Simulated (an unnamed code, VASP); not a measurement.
## BaTiO3 in VASP and in the unnamed code

```
Ba Ti O
1.0
     2.84639    1.64337    2.33308
    -2.84639    1.64337    2.33308
     0.00000   -3.28673    2.33308
Ba Ti O
1 1 3
Direct
  0.99805 0.99805 0.99805
  0.48636 0.48636 0.48636
  0.51010 0.51010 0.01669
  0.01669 0.51010 0.51010
  0.51010 0.01669 0.51010
```

Change from the starting cell: volume scaled by 1.02, ions relaxed.

Alike in both runs: task relaxation of the atoms; functional PBE; k mesh 8 × 8 × 8; occupations fermi-dirac, width 0.02 eV; no spin polarisation.

```csv
,VASP,unnamed code
version,VASP 6.6.1,unnamed code
potentials or method,"VASP PAW PBE potentials, release 64 (Ba_sv, Ti_sv, O)","plane-wave PAW, scalar-relativistic"
plane-wave cutoff (eV),520,420
valence electrons in the cell,40,40
```

VASP gave:

```
gap on the k mesh at the Fermi level, each at its own relaxed structure (eV) : 2.36
```

Q: Which values does the unnamed code return?

A: gap on the k mesh at the Fermi level, each at its own relaxed structure (eV): 2.49.

The unnamed code's warnings: stress scf threshold loose.

Spin-orbit coupling is off throughout.

Time and hardware:

|  | VASP | unnamed code |
| --- | --- | --- |
| wall time | not given | 33 s |
| run on | 1 core | 1 thread |
| processor | AMD EPYC 9R45 (Zen 5) | Intel Xeon Platinum 8488C (Sapphire Rapids) |
| launch command | `mpirun -np 1 vasp_std > vasp.out` | `dft run input.yaml --threads 1 --pin off --max-ram 3072MiB --backend cpu --events-out ev --progress --plain --runs-dir out` |

Each time is that of a single run on a shared host, so it is rough. The unnamed code's time covers its whole relaxation, of 5 steps. The unnamed code was a development build. These times show the scale of the cost.
